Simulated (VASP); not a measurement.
A run of VASP 6.6.1 is set up as follows.

Contents of INCAR:

```
SYSTEM = NdS5
PREC = Accurate ; ENCUT = 520
EDIFF = 1E-6 ; ISMEAR = 0
SIGMA = 0.1 ; LREAL = .FALSE.
LASPH = .TRUE. ; NELM = 60
ALGO = Normal ; ISIF = 2
LWAVE = .FALSE. ; LCHARG = .FALSE.
GGA = PE ; NBANDS = 31
```

Contents of KPOINTS:

```
regular mesh
0
G
  4 4 4
  0 0 0
```

POSCAR

```
NdS5
1.0
    0.0000000000      3.8082524325      3.8082524325
    3.8082524325      0.0000000000      3.8082524325
    3.8082524325      3.8082524325      0.0000000000
Nd S
1 5
Direct
    0.0000000000      0.0000000000      0.0000000000
    0.2500000000      0.2500000000      0.2500000000
    0.6234832094      0.1295503718      0.6234832094
    0.6234832094      0.6234832094      0.1295503718
    0.6234832094      0.6234832094      0.6234832094
    0.1295503718      0.6234832094      0.6234832094
```

Potentials or basis: VASP PAW PBE potentials, release 64 (Nd, S).

Command:

```bash
$ cat potpaw_PBE.64/Nd/POTCAR potpaw_PBE.64/S/POTCAR > POTCAR
$ mpirun -np 1 vasp_std > vasp.out
```

(1) Estimate the pressure.

(2) Estimate the largest force.

(3) What does it give for the band gap on the k mesh?

## Answers

(1) -4.1 GPa.

(2) 0.270 eV/Å.

(3) zero (band 22 reaches 6.80 eV, above the bottom of band 23 at 6.67 eV).

Caveat: spin-orbit coupling is left out, which moves the levels of the heavy elements; the run has no spin polarisation; without U or exact exchange the f levels are misplaced, which can close gaps and shift moments and volumes.

Time and hardware: the PBE single point behind this (6 atoms in its input) took 98 s on one MPI rank of Intel Xeon Platinum 8559C (Emerald Rapids). The host was shared with other jobs, which can slow a run.
